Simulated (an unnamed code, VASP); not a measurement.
One calculation of ZrO2, two programs

Contents of INCAR:

```
SYSTEM = ZrO2
ALGO = Normal ; EDIFF = 1E-6
ENCUT = 600 ; GGA = PS
GGA_COMPAT = .False. ; ISIF = 2
ISMEAR = 0 ; LASPH = .True.
LCHARG = .False. ; LREAL = .False.
LWAVE = .False. ; NBANDS = 19
NELM = 120 ; PREC = Accurate
SIGMA = 0.05
```

Contents of KPOINTS:

```
k-points
0
Gamma
  8 8 8
  0 0 0
```

Contents of POSCAR:

```
ZrO2
1.0
    0.0000000000      2.5321097287      2.5321097287
    2.5321097287      0.0000000000      2.5321097287
    2.5321097287      2.5321097287      0.0000000000
Zr O
1 2
Direct
   -0.0034770400      0.0034770400      0.0034770400
    0.2449844196      0.2251590544      0.2550155804
    0.7748409456      0.7550155804      0.7251590544
```

Input for the unnamed code:

```yaml
crystal:
  lattice:
    - [0.0, 2.5321097287, 2.5321097287]
    - [2.5321097287, 0.0, 2.5321097287]
    - [2.5321097287, 2.5321097287, 0.0]
  atoms:
    - { symbol: Zr, position: [-0.00347704, 0.00347704, 0.00347704] }
    - { symbol: O, position: [0.2449844196, 0.2251590544, 0.2550155804] }
    - { symbol: O, position: [0.7748409456, 0.7550155804, 0.7251590544] }
basis:
  ecutwfc: 520.0
kpoints:
  mp_grid: { grid: [8, 8, 8] }
hamiltonian:
  xc: pbesol
  pseudopotentials: { kind: paw, paw: { folder: soft_1 } }
scf:
  occupations: { method: gaussian, width: 0.05 }
output:
  forces: true
  stress: true
  eigenvalues: true
```

Change from the starting cell: mode 4 frozen in at -0.050 Å and mode 9 at -0.076 Å (largest displacements).

Alike in both runs: task single point; functional PBEsol; k mesh 8 × 8 × 8; occupations gaussian, width 0.05 eV; no spin polarisation.

```csv
,VASP,unnamed code
version,VASP 6.6.1,unnamed code
potentials or method,"VASP PAW PBE potentials, release 64 (Zr_sv, O), cutoff 600 eV","scalar-relativistic, plane waves, PAW"
valence electrons in the cell,24,24
```

|  | VASP | unnamed code | unnamed code less VASP |
| --- | --- | --- | --- |
| gap on the k mesh at the Fermi level (eV) | 3.24 | 3.25 | +0.009 |
| least direct gap on the mesh (eV) | 3.62 | 3.63 | +0.004 |
| pressure (GPa) | 2.0 | 1.8 | -0.24 |
| traceless stress, the component that is largest in VASP (GPa) | 5.62 | 5.47 | -0.152 |
| rms of the force components (eV/Å) | 0.720 | 0.714 | -0.0062 |

VASP's potentials were made for PBE, not for PBEsol, and the unnamed code warns of the same on its side. Atom by atom the forces differ by 0.009 eV/Å (rms over components). The functional is the same, so the differences come from potentials, cutoffs and numerics.

Cost of the runs:

- unnamed code: 16 s of wall time on 1 thread of an Arm Neoverse N1, started by `dft run input.yaml --threads 1 --pin off --max-ram 2048MiB --backend cpu --events-out ev --progress --plain --runs-dir out`.

Each time is that of a single run on a host shared with other jobs, which can slow it. A run may also have computed things that aren't shown. The unnamed code was a development build.
